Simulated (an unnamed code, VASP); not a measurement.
SnO2: VASP beside the unnamed code

```xyz
12
Lattice="5.1753 0.0000 0.0000 0.0000 5.1753 0.0000 0.0000 0.0000 5.1753" Properties=species:S:1:pos:R:3 pbc="T T T"
Sn    0.0000    0.0000    0.0000
Sn    2.5876    0.0000    2.5876
Sn    2.5876    2.5876    0.0000
Sn    0.0000    2.5876    2.5876
O     3.4214    4.3415    0.8337
O     4.3415    0.8337    3.4214
O     0.8337    3.4214    4.3415
O     1.7539    1.7539    1.7539
O     3.4214    3.4214    3.4214
O     4.3415    1.7539    0.8337
O     0.8337    4.3415    1.7539
O     1.7539    0.8337    4.3415
```

Alike in both runs: functional LDA; k mesh 6 × 6 × 6; no spin polarisation.

```csv
,VASP,unnamed code
version,VASP 6.6.1,unnamed code
potentials or method,"VASP PAW LDA potentials, release 64 (Sn_d, O)",unnamed-code PAW
plane-wave cutoff (eV),520,420
occupations,"gaussian, width 0.01 eV",fixed
valence electrons in the cell,104,104
task,single point,band structure
```

VASP gave:

| Property | Result |
| --- | --- |
| gap on the k mesh at the Fermi level (eV) | 0.50 |
| least direct gap on the mesh (eV) | 0.56 |
| pressure (GPa) | -11.7 |
| rms of the force components (eV/Å) | 0.019 |

Task: Which values does the unnamed code return?

Result: gap on the k mesh at the Fermi level (eV): 0.47; least direct gap on the mesh (eV): 0.53; pressure (GPa): -12.5; rms of the force components (eV/Å): 0.019.

LDA's correlation is that of Perdew and Zunger in VASP and of Perdew and Wang (1992) in the unnamed code. Atom by atom the forces differ by 0.001 eV/Å (rms over components).

How long it took:

- unnamed code: 2.4 s of wall time on 1 NVIDIA H100 GPU, with 2 threads of an AMD EPYC 7R13 (Zen 3).

Each time is that of a single run on a shared host, so it is rough. A time includes anything else that the run computed. The unnamed code was a development build. These times show the scale of the cost.
